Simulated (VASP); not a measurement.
Runs of VASP 6.6.1 on NbTe. The structure is that of space group Pm-3m (No. 221), or close to it. The cells are those of the table. 

| cell | k mesh | gap on the mesh (eV) | pressure (GPa) |
| --- | --- | --- | --- |
| a = 3.494, b = 3.494, c = 3.426 Å, 2 atoms | 6 × 6 × 7 | none | -4.8 |
| a = 3.391, b = 3.391, c = 3.426 Å, 2 atoms | 7 × 7 × 7 | none | 2.5 |
| a = 3.460, b = 3.460, c = 3.426 Å, 2 atoms | 7 × 7 × 7 | none | -2.8 |
| a = 3.289, b = 3.289, c = 3.426 Å, 2 atoms | 7 × 7 × 7 | none | (a) |

Alike in all rows: task single point; level PBE; potentials or basis VASP PAW PBE potentials, release 64 (Nb_sv, Te); no spin polarisation; cutoff (eV) 500; smearing fermi-dirac 0.05 eV.

Q: Fill in the values left out.

A: (a) 12.9.

Caveats: spin-orbit coupling is left out, which moves the levels of the heavy elements; an odd number of electrons without spin polarisation forces a metal; a magnetic or distorted state may lie lower; the cell stands under tension (at least some runs); the stress differs along the axes, from 8 to 15 GPa (at least some runs).

A k mesh can miss the band edges, and the runs leave out spin-orbit coupling on Nb, Te.

A gap of «none» marks levels without a gap at the run's occupations.

Timing: 4 timed runs behind this (PBE single point; inputs of 2 atoms) took 8.3 to 29 s of wall time each, on one MPI rank of various AMD EPYC and Intel Xeon processors. Launch command: `mpirun -np 1 vasp_std > vasp.out`. The hosts were shared with other jobs.
